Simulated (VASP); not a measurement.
Input of a VASP 6.6.1 run:

The input POSCAR:

```
CdSe
1.0
    0.0000000000      3.0654653115      3.0654653115
    3.0654653115      0.0000000000      3.0654653115
    3.0654653115      3.0654653115      0.0000000000
Cd Se
1 1
Direct
    0.0000000000      0.0000000000      0.0000000000
    0.7500000000      0.7500000000      0.7500000000
```

Contents of INCAR.step1:

```
SYSTEM = CdSe
  PREC = Accurate
  ENCUT = 520
  ISMEAR = 0
  SIGMA = 0.02
  LREAL = .FALSE.
  LASPH = .TRUE.
  NELM = 100
  NBANDS = 16
  GGA = PE
  ALGO = Normal
  EDIFF = 1E-4
  LWAVE = .TRUE.
  LCHARG = .FALSE.
```

Contents of INCAR.step2:

```
SYSTEM = CdSe
  PREC = Accurate
  ENCUT = 520
  EDIFF = 1E-7
  ISMEAR = 0
  SIGMA = 0.02
  LREAL = .FALSE.
  LASPH = .TRUE.
  NELM = 100
  ALGO = Normal
  ISIF = 2
  LWAVE = .FALSE.
  LCHARG = .FALSE.
  METAGGA = R2SCAN
  LMIXTAU = .TRUE.
  NBANDS = 16
  ISTART = 1
```

Contents of KPOINTS:

```
Automatic mesh
0
G
  10 10 10
  0 0 0
```

Potentials or basis: VASP PAW PBE potentials, release 64 (Cd, Se).

Command:

```sh
$ cat potpaw_PBE.64/Cd/POTCAR potpaw_PBE.64/Se/POTCAR > POTCAR
$ cp INCAR.step1 INCAR
$ mpirun -np 1 vasp_std > vasp.out
$ cp INCAR.step2 INCAR
$ mpirun -np 1 vasp_std > vasp.out
```

**Question.** Predict the band gap on the k mesh.

**Answer.** 1.03 eV.

**Question.** Predict the pressure.

**Answer.** 0.3 GPa.

Caveat: the PAW data sets were made with another functional, which shifts forces and pressure a little.

The r2SCAN single point behind this (2 atoms in its input) took 63 s of wall time on one MPI rank of Intel Xeon 6975P-C (Granite Rapids). The host was shared, so the time is rough.
